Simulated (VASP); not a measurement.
# PbF2 (Fm-3m) in VASP: further runs, part 2 of 2

VASP 6.6.1. The steps go on from the part before.

**4. Relaxation of cell and atoms, PBE**

This run uses another cell than the first one, of 17.25 Å³/atom, 0.959 times its volume.

Input file INCAR:

```
ALGO = Normal ; EDIFF = 1E-6
EDIFFG = -0.005 ; ENCUT = 600
GGA = PE ; IBRION = 2
ISIF = 3 ; ISMEAR = 0
LASPH = True ; LCHARG = False
LREAL = False ; LWAVE = False
NELM = 100 ; NSW = 100
PREC = Accurate ; SIGMA = 0.02
```

Input file KPOINTS:

```
k-points
0
Gamma
  6 6 6
```

Input file POSCAR:

```
PbF2
1.0
    0.0000000000      2.9579484323      2.9579484323
    2.9579484323      0.0000000000      2.9579484323
    2.9579484323      2.9579484323      0.0000000000
Pb F
1 2
Direct
    0.0000000000      0.0000000000      0.0000000000
    0.7500000000      0.7500000000      0.7500000000
    0.2500000000      0.2500000000      0.2500000000
```

Potentials or basis: VASP PAW PBE potentials, release 64 (Pb_d, F).

Started as:

```sh
$ cat potpaw_PBE.64/Pb_d/POTCAR potpaw_PBE.64/F/POTCAR > POTCAR
$ mpirun -np 1 vasp_std > vasp.out
```

OUTCAR:

```text
EDIFF = 1E-6
   EDIFFG = -0.005
   ENCUT = 600
   GGA = PE
   IBRION = 2
   ISIF = 3
   ISMEAR = 0
   LASPH = True
   LREAL = False
   NELM = 100
   NSW = 100
   PREC = Accurate

 ion  position               nearest neighbor table
   1  0.000  0.000  0.000-   2 2.56   3 2.56   2 2.56   2 2.56   3 2.56   2 2.56   3 2.56   3 2.56

   2  0.750  0.750  0.750-   1 2.56   1 2.56   1 2.56   1 2.56
   3  0.250  0.250  0.250-   1 2.56   1 2.56   1 2.56   1 2.56

  LATTYP: Found a face centered cubic cell.
 ALAT       =     5.9158968646

  Lattice vectors:

 A1 = (   0.0000000000,   2.9579484323,   2.9579484323)
 A2 = (   2.9579484323,   0.0000000000,   2.9579484323)
 A3 = (   2.9579484323,   2.9579484323,   0.0000000000)

Analysis of symmetry for initial positions (statically):
=====================================================================
 Subroutine PRICEL returns:
 Original cell was already a primitive cell.

 Routine SETGRP: Setting up the symmetry group for a
 face centered cubic supercell.

 Subroutine GETGRP returns: Found 48 space group operations
 (whereof 48 operations were pure point group operations)
 out of a pool of 48 trial point group operations.

The static configuration has the point symmetry O_h .

Analysis of symmetry for dynamics (positions and initial velocities):
=====================================================================
 Subroutine PRICEL returns:
 Original cell was already a primitive cell.

 Routine SETGRP: Setting up the symmetry group for a
 face centered cubic supercell.

 Subroutine GETGRP returns: Found 48 space group operations
 (whereof 48 operations were pure point group operations)
 out of a pool of 48 trial point group operations.

The dynamic configuration has the point symmetry O_h .

 Subroutine INISYM returns: Found 48 space group operations
 (whereof 48 operations are pure point group operations),
 and found     1 'primitive' translations

----------------------------------------------------------------------------------------

                                     Primitive cell

  volume of cell :      51.7609

  direct lattice vectors                    reciprocal lattice vectors
     0.000000000  2.957948432  2.957948432    -0.169036077  0.169036077  0.169036077
     2.957948432  0.000000000  2.957948432     0.169036077 -0.169036077  0.169036077
     2.957948432  2.957948432  0.000000000     0.169036077  0.169036077 -0.169036077

  length of vectors
     4.183170790  4.183170790  4.183170790     0.292779074  0.292779074  0.292779074

  position of ions in fractional coordinates (direct lattice)
     0.000000000  0.000000000  0.000000000
     0.750000000  0.750000000  0.750000000
     0.250000000  0.250000000  0.250000000

  ion indices of the primitive-cell ions
   primitive index   ion index
                 1           1
                 2           2
                 3           3

----------------------------------------------------------------------------------------

 KPOINTS: k-points

Automatic generation of k-mesh.
 Grid dimensions read from file:
 generate k-points for:    6    6    6

 Generating k-lattice:

  Cartesian coordinates                     Fractional coordinates (reciprocal lattice)
    -0.028172680  0.028172680  0.028172680     0.166666667  0.000000000  0.000000000
     0.028172680 -0.028172680  0.028172680     0.000000000  0.166666667  0.000000000
     0.028172680  0.028172680 -0.028172680     0.000000000  0.000000000  0.166666667

  Length of vectors
     0.048796512  0.048796512  0.048796512

  Shift w.r.t. Gamma in fractional coordinates (k-lattice)
     0.000000000  0.000000000  0.000000000

 Subroutine IBZKPT returns following result:
 ===========================================

 Found     16 irreducible k-points:

 Following reciprocal coordinates:
            Coordinates               Weight
  0.000000  0.000000  0.000000      1.000000
  0.166667  0.000000  0.000000      8.000000
  0.333333  0.000000  0.000000      8.000000
  0.500000  0.000000  0.000000      4.000000
  0.166667  0.166667  0.000000      6.000000
  0.333333  0.166667  0.000000     24.000000
[... 8 lines left out ...]
 -0.333333  0.333333  0.166667     24.000000
 -0.333333  0.500000  0.166667     12.000000
   k-points           NKPTS =     16   k-points in BZ     NKDIM =     16   number of bands    NBANDS=     18
   number of dos      NEDOS =    301   number of ions     NIONS =      3
   total plane-waves  NPLWV =  46656
   dimension x,y,z NGX =    36 NGY =   36 NGZ =   36
   dimension x,y,z NGXF=    72 NGYF=   72 NGZF=   72
   ions per type =               1   2
   NGX,Y,Z   is equivalent  to a cutoff of  14.31, 14.31, 14.31 a.u.
   NGXF,Y,Z  is equivalent  to a cutoff of  28.61, 28.61, 28.61 a.u.
 SYSTEM =  unknown system
   PREC   = accura    normal or accurate (medium, high low for compatibility)
   ISTART =      0    job   : 0-new  1-cont  2-samecut
   ICHARG =      2    charge: 1-file 2-atom 10-const
   ISPIN  =      1    spin polarized calculation?
   LNONCOLLINEAR =      F non collinear calculations
   LSORBIT =      F    spin-orbit coupling
   LASPH  =      T    aspherical Exc in radial PAW
   ENCUT  =  600.0 eV  44.10 Ry    6.64 a.u.   8.35  8.35  8.35*2*pi/ulx,y,z
   NELM   =    100;   NELMIN=  2; NELMDL= -5     # of ELM steps
   EDIFF  = 0.1E-05   stopping-criterion for ELM
   LREAL  =      F    real-space projection
   EDIFFG = -.5E-02   stopping-criterion for IOM
   NSW    =    100    number of steps for IOM
   IBRION =      2    ionic relax: 0-MD 1-quasi-New 2-CG
   NFREE  =      1    steps in history (QN), initial steepest desc. (CG)
   ISIF   =      3    stress and relaxation
   ISYM   =      2    0-nonsym 1-usesym 2-fastsym
   POTIM  = 0.5000    time-step for ionic-motion
   TEBEG  =    0.0;   TEEND  =   0.0 temperature during run
   PSTRESS=    0.0 pullay stress
   NELECT =      28.0000    total number of electrons
   NUPDOWN=      -1.0000    fix difference up-down
   EMIN   =  10.00;   EMAX   =-10.00  energy-range for DOS
   EFERMI =   0.00;   METHOD = LEGACY
   ISMEAR =     0;   SIGMA  =   0.02  broadening in eV -4-tet -1-fermi 0-gaus
   EFERMI_NEDOS =   21; number of points for ismear=-14 and -15
   IALGO  =     38    algorithm
   IMIX   =      4    mixing-type and parameters
     AMIX     =   0.40;   BMIX     =  1.00
     AMIX_MAG =   1.60;   BMIX_MAG =  1.00
  volume/ion in A,a.u.               =      17.25       116.43
  Fermi-wavevector in a.u.,A,eV,Ry     =   1.333911  2.520727 24.209105  1.779319
  Thomas-Fermi vector in A             =   2.462733
   LORBIT       =      0    0 simple, 1 ext, 2 COOP (PROOUT), +10 PAW based schemes
   GGA     = PE    functional components
   LHFCALC =     F    Hartree Fock is set to
   AEXX    =    0.0000 exact exchange contribution
   IVDW    =     0    specifies the selected vdW correction
   LEPSILON=     F    determine dielectric tensor
   LRPA    =     F    only Hartree local field effects (RPA)
 conjugate gradient relaxation of ions
 non-spin polarized calculation
 Gauss-broadening in eV      SIGMA  =   0.02
  energy-cutoff  :      600.00
  volume of cell :       51.76
 maximum number of plane-waves:      1759
 NGX is ok and might be reduce to    36
   NGX = 17   NGY = 17   NGZ = 17

--------------------------------------- Ionic step        1  -------------------------------------------

 number of electron      28.0000009 magnetization

 Free energy of the ion-electron system (eV)
  ---------------------------------------------------
  ext. energy  EPLUGINS =         0.00000000
  ---------------------------------------------------
  free energy    TOTEN  =       -14.33181611 eV

  energy without entropy =      -14.33181611  energy(sigma->0) =      -14.33181611

------------------------ aborting loop because EDIFF is reached ----------------------------------------

  FORCE on cell =-STRESS in cart. coord.  units (eV):
  Direction    XX          YY          ZZ          XY          YZ          ZX
  --------------------------------------------------------------------------------------
  -------------------------------------------------------------------------------------
  Total        0.9362111      0.9362111      0.9362111      0.0000000      0.0000000      0.0000000
  in kB       28.9789448     28.9789448     28.9789448      0.0000000      0.0000000      0.0000000
  external PRESSURE =      28.9789448 kB  Pullay stress =       0.0000000 kB
[... 59 lines left out ...]
  energy  without entropy=      -14.3497151353  energy(sigma->0) =      -14.34971514

--------------------------------------- Ionic step        3  -------------------------------------------

 number of electron      27.9999999 magnetization

 Free energy of the ion-electron system (eV)
  ---------------------------------------------------
  ext. energy  EPLUGINS =         0.00000000
  ---------------------------------------------------
  free energy    TOTEN  =       -14.35002318 eV

  energy without entropy =      -14.35002318  energy(sigma->0) =      -14.35002318

 E-fermi :   1.6550     XC(G=0):  -9.2393

 val. band max:        1.4718923733   @ k =   0.5000   0.0000   0.0000
 cond. band min:       5.9010605981   @ k =   0.5000   0.5000   0.0000
 fundamental gap:      4.4291682248
 Fermi energy:         1.6550252739

 k-point     1 :       0.0000    0.0000    0.0000
  band No.  band energies     occupation
      1     -19.3473      2.00000
      2     -18.7854      2.00000
      3     -12.9214      2.00000
      4     -12.9214      2.00000
      5     -12.9214      2.00000
      6     -12.8782      2.00000
[... 10 lines left out ...]
     17       8.2200      0.00000
     18      12.0345      0.00000
[... 343 lines left out ...]
  FREE ENERGIE OF THE ION-ELECTRON SYSTEM (eV)
  ---------------------------------------------------
  free  energy   TOTEN  =       -14.3500231795 eV

  energy  without entropy=      -14.3500231795  energy(sigma->0) =      -14.35002318

 reached required accuracy - stopping structural energy minimisation
```

OSZICAR:

```text
N       E                     dE             d eps       ncg     rms          rms(c)
DAV:   1     0.323367341343E+03    0.32337E+03   -0.16477E+04   576   0.200E+03
DAV:   2     0.152633652114E+02   -0.30810E+03   -0.29679E+03   656   0.482E+02
DAV:   3    -0.152495620393E+02   -0.30513E+02   -0.30089E+02   674   0.164E+02
[... 24 lines left out ...]
DAV:   3    -0.143501318368E+02    0.77047E-03   -0.23450E-03   736   0.763E-01    0.664E-02
DAV:   4    -0.143500179316E+02    0.11391E-03   -0.69304E-04   672   0.397E-01    0.226E-02
DAV:   5    -0.143500288993E+02   -0.10968E-04   -0.10053E-04   614   0.127E-01    0.148E-02
DAV:   6    -0.143500232204E+02    0.56788E-05   -0.27867E-05   736   0.693E-02    0.261E-03
DAV:   7    -0.143500231795E+02    0.40933E-07   -0.17042E-06   498   0.122E-02
   3 F= -.14350023E+02 E0= -.14350023E+02  d E =-.182071E-01
```

CONTCAR:

```text
PbF2
   1.00000000000000
    -0.0000000000000000    2.9971177366191815    2.9971177366191815
     2.9971177366191815   -0.0000000000000000    2.9971177366191815
     2.9971177366191815    2.9971177366191815    0.0000000000000000
  Pb              F
     1     2
Direct
     0.0000000000000000    0.0000000000000000    0.0000000000000000
     0.7500000000000000    0.7500000000000000    0.7500000000000000
     0.2500000000000000    0.2500000000000000    0.2500000000000000

  0.00000000E+00  0.00000000E+00  0.00000000E+00
  0.00000000E+00  0.00000000E+00  0.00000000E+00
  0.00000000E+00  0.00000000E+00  0.00000000E+00
```

It took 45 s on 1 thread of AMD EPYC 7R43 (Zen 3), shared host; peak memory 0.18 GiB.

Results:

```yaml
Free_energy: -14.3500 eV
Relaxed_volume: 17.95 Å³/atom
Relaxed_cell: a = 4.239 Å, b = 4.239 Å, c = 4.239 Å, α = 60.00°, β = 60.00°, γ = 60.00°
Space_group_after_relaxing_to_0.05_Å: Fm-3m (No. 225)
Energy_gained_by_relaxing: 6.1 meV/atom
Ionic_steps: 3
Pressure_after_relaxing: 0.0 GPa
Band_gap_on_the_k_mesh: 4.43 eV, indirect (least direct gap 4.56 eV)
```

Step by step:
| step | energy change (eV) | largest force (eV/Å) | pressure (GPa) | volume (Å³) |
| --- | --- | --- | --- | --- |
| 1 | 0.0000 | 0.0000 | 2.90 | 51.76 |
| 2 | -0.0179 | 0.0000 | -0.35 | 54.13 |
| 3 | -0.0182 | 0.0000 | 0.01 | 53.84 |

Final structure:
```xyz
3
Lattice="0.0000 2.9971 2.9971 2.9971 0.0000 2.9971 2.9971 2.9971 0.0000" Properties=species:S:1:pos:R:3 pbc="T T T"
Pb    0.0000    0.0000    0.0000
F     4.4957    4.4957    4.4957
F     1.4986    1.4986    1.4986
```

Levels at points of the mesh, in eV from the valence-band top:
```
           k point  band 11  band 12  band 13  band 14  band 15  band 16  band 17  band 18
(0.00, 0.00, 0.00)    -2.25    -1.76    -1.76    -1.76     6.75     6.75     6.75    10.56
(0.50, 0.00, 0.00)    -2.43    -1.93    -1.93     0.00     5.04     7.57     7.57    13.18
(0.50, 0.50, 0.00)    -1.36    -1.36    -1.36    -0.13     4.43     7.79     7.79     9.04
```

Caveat: spin-orbit coupling is left out, which moves the levels of the heavy elements. As with any semilocal functional, this PBE gap is likely too small.
